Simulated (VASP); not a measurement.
Write the native input for VASP 6.6.1 that does the following.

| Property | Result |
| --- | --- |
| Task | single point |
| Functional | LDA |
| Potentials or basis | VASP PAW LDA potentials, release 64 (Rh_pv) |
| Cutoff | 500 eV |
| k mesh | 8 × 8 × 8 |
| Occupations | gaussian, width 0.1 eV |
| Spin | no spin polarisation |
| Dipole correction | no |
| Further INCAR settings | ALGO = Normal; EDIFF = 1e-06; NBANDS = 14 |

The structure of Rh lies in POSCAR:

```
Rh
1.0
    0.0000000000      1.8900000000      1.8900000000
    1.8900000000      0.0000000000      1.8900000000
    1.8900000000      1.8900000000      0.0000000000
Rh
1
Direct
    0.0000000000      0.0000000000      0.0000000000
```

These files were run (other wordings do the same):

INCAR

```
  PREC = Accurate
  ENCUT = 500
  EDIFF = 1E-6
  ISMEAR = 0
  SIGMA = 0.1
  LREAL = False
  LASPH = True
  NELM = 120
  ALGO = Normal
  ISIF = 2
  LWAVE = False
  LCHARG = True
  GGA = CA
  LELF = True
  LVHAR = True
  NBANDS = 14
  GGA_COMPAT = False
```

KPOINTS

```
regular mesh
0
Gamma
  8 8 8
```

Potentials or basis: VASP PAW LDA potentials, release 64 (Rh_pv).

Command:

```bash
$ cat potpaw_LDA.64/Rh_pv/POTCAR > POTCAR
$ mpirun -np 1 vasp_std > vasp.out
```

Results of the run:

```yaml
Pressure: -4.5 GPa
Band_gap_on_the_k_mesh: zero (an odd number of electrons rules out a gap without spin polarisation)
```

Caveat: the cell stands under tension.

Wall time 4.6 s on 1 thread of Intel Xeon 8481C, on a shared host, peak memory 0.12 GiB.
